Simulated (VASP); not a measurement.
Ga2O3:

```
Ga O
1.0
     6.22743   -1.54176    0.01149
     6.22743    1.54176    0.01149
    -1.40272    0.00000    5.70769
Ga O
4 6
Direct
  0.08991 0.08991 0.79472
  0.91009 0.91009 0.20528
  0.65850 0.65850 0.31420
  0.34150 0.34150 0.68580
  0.16349 0.16349 0.10921
  0.83651 0.83651 0.89079
  0.17370 0.17370 0.56436
  0.82630 0.82630 0.43564
  0.49602 0.49602 0.25668
  0.50398 0.50398 0.74332
```

* Program: VASP 6.6.1
* Task: relaxation of cell and atoms
* Functional: PBEsol
* Potentials or basis: VASP PAW PBE potentials, release 64 (Ga_d, O)
* Cutoff: 600 eV
* k mesh: 10 × 10 × 6
* Occupations: gaussian, width 0.02 eV
* Spin: no spin polarisation

At the start: pressure -6.4 GPa; volume 10.97 Å³/atom.

Q: How do energy, volume and symmetry change on relaxing?

A: Over 21 steps the energy falls by 8.0 meV/atom and the volume is 10.56 Å³/atom (-3.7 %); space group C2/m (No. 12, to 0.1 Å) before and after.

Step by step:
| step | energy change (eV) | largest force (eV/Å) | pressure (GPa) | volume (Å³) |
| --- | --- | --- | --- | --- |
| 1 | 0.0000 | 0.1074 | -6.38 | 109.65 |
| 2 | -0.0151 | 0.3340 | 6.30 | 102.87 |
| 3 | -0.0761 | 0.1386 | -0.10 | 105.99 |
| 4 | -0.0761 | 0.1428 | 0.11 | 105.91 |
| 5 | -0.0779 | 0.0781 | 0.10 | 105.75 |
| 6 | -0.0779 | 0.0778 | 0.08 | 105.77 |
| 7 | -0.0786 | 0.0503 | -0.08 | 105.81 |
| 8 | -0.0786 | 0.0449 | -0.13 | 105.83 |
| 9 | -0.0791 | 0.0282 | 0.02 | 105.73 |
| 10 | -0.0793 | 0.0307 | 0.11 | 105.64 |
| 11 | -0.0795 | 0.0365 | -0.09 | 105.69 |
| 12 | -0.0795 | 0.0361 | -0.08 | 105.69 |
| 13 | -0.0797 | 0.0290 | 0.02 | 105.63 |
| 14 | -0.0797 | 0.0269 | 0.11 | 105.60 |
| 15 | -0.0798 | 0.0111 | -0.13 | 105.65 |
| 16 | -0.0798 | 0.0134 | -0.03 | 105.64 |
| 17 | -0.0799 | 0.0068 | 0.05 | 105.61 |
| 18 | -0.0799 | 0.0051 | -0.02 | 105.62 |
| 19 | -0.0799 | 0.0063 | -0.02 | 105.61 |
| 20 | -0.0799 | 0.0042 | 0.13 | 105.59 |
| 21 | -0.0799 | 0.0049 | -0.02 | 105.60 |

Final structure:
```yaml
crystal:
  lattice:
    - [6.13718, -1.52421, 0.00883]
    - [6.13718, 1.52421, 0.00883]
    - [-1.38471, 0.00000, 5.64220]
  atoms:
    - { symbol: Ga, position: [0.09036, 0.09036, 0.79500] }
    - { symbol: Ga, position: [0.90964, 0.90964, 0.20500] }
    - { symbol: Ga, position: [0.65881, 0.65881, 0.31397] }
    - { symbol: Ga, position: [0.34119, 0.34119, 0.68603] }
    - { symbol: O, position: [0.16532, 0.16532, 0.10906] }
    - { symbol: O, position: [0.83468, 0.83468, 0.89094] }
    - { symbol: O, position: [0.17319, 0.17319, 0.56271] }
    - { symbol: O, position: [0.82681, 0.82681, 0.43729] }
    - { symbol: O, position: [0.49633, 0.49633, 0.25600] }
    - { symbol: O, position: [0.50367, 0.50367, 0.74400] }
```

Caveat: the PAW data sets were made with another functional, which shifts forces and pressure a little.

The PBEsol cell relaxation behind this (10 atoms in its input) took 59 min on 4 MPI ranks of Intel Xeon 6975P-C (Granite Rapids). Launch command: `mpirun -np 4 vasp_std > vasp.out`. The host was shared with other jobs.
